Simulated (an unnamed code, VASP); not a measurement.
**One calculation of Al2O3, two programs**

INCAR

```
PREC = Accurate
ENCUT = 1340
EDIFF = 1E-6
ISMEAR = 0
SIGMA = 0.05
LREAL = False
LASPH = True
NELM = 120
ALGO = Normal
ISIF = 2
LWAVE = False
LCHARG = False
NBANDS = 20
GGA_COMPAT = False
```

The input KPOINTS:

```
Automatic mesh
0
Gamma
  12 12 4
```

POSCAR

```
Al2O3
1.0
    2.6707617509      0.0000000000      0.0000000000
   -1.3353808755      2.3129475238      0.0000000000
    0.0000000000      0.0000000000     10.5470742869
Al O
2 3
Direct
    0.0000000000      0.0000000000      0.1469612859
    0.0000000000      0.0000000000      0.8530387141
    0.3333333333      0.6666666667      0.2184227737
    0.6666666667      0.3333333333      0.0000000000
    0.3333333333      0.6666666667      0.7815772263
```

Input for the unnamed code:

```yaml
crystal:
  lattice:
    - [2.6707617509, 0.0, 0.0]
    - [-1.3353808755, 2.3129475238, 0.0]
    - [0.0, 0.0, 10.5470742869]
  atoms:
    - { symbol: Al, position: [0.0, 0.0, 0.1469612859] }
    - { symbol: Al, position: [0.0, 0.0, 0.8530387141] }
    - { symbol: O, position: [0.3333333333, 0.6666666667, 0.2184227737] }
    - { symbol: O, position: [0.6666666667, 0.3333333333, 0.0] }
    - { symbol: O, position: [0.3333333333, 0.6666666667, 0.7815772263] }
basis:
  ecutwfc: 420
kpoints:
  mp_grid: { grid: [12, 12, 4] }
hamiltonian:
  xc: lda
scf:
  occupations: { method: gaussian, width: 0.05 }
output:
  forces: true
  stress: true
  eigenvalues: true
```

Alike in both runs: task single point; functional LDA; k mesh 12 × 12 × 4; occupations gaussian, width 0.05 eV; no spin polarisation.

```csv
,VASP,unnamed code
version,VASP 6.6.1,unnamed code
potentials or method,"VASP PAW LDA potentials, release 64 (Al, O_h)","scalar-relativistic, plane waves, PAW"
plane-wave cutoff (eV),1340,420
valence electrons in the cell,24,24
```

The unnamed code gave:

- gap on the k mesh at the Fermi level (eV): 4.81
- least direct gap on the mesh (eV): 4.81
- pressure (GPa): 11.1
- traceless stress, the component that is largest in VASP (GPa): -33.57
- rms of the force components (eV/Å): 0.974

Q: Which values does VASP return?

A: gap on the k mesh at the Fermi level (eV): 4.84; least direct gap on the mesh (eV): 4.84; pressure (GPa): 11.8; traceless stress, the component that is largest in VASP (GPa): -34.01; rms of the force components (eV/Å): 1.004.

LDA's correlation is that of Perdew and Zunger in VASP and of Perdew and Wang (1992) in the unnamed code. Atom by atom the forces differ by 0.051 eV/Å (rms over components).

Time and hardware:

- unnamed code: 6.2 s of wall time on 1 thread of an Intel Xeon Platinum 8259CL (Skylake/Cascade Lake), started by `dft run input.yaml --threads 1 --pin off --max-ram 2560MiB --backend cpu --events-out ev --progress --plain --runs-dir out`.

Each run was timed once on a host shared with other jobs, which can slow it. A time includes anything else that the run computed. The unnamed code was a development build. These times show the scale of the cost.
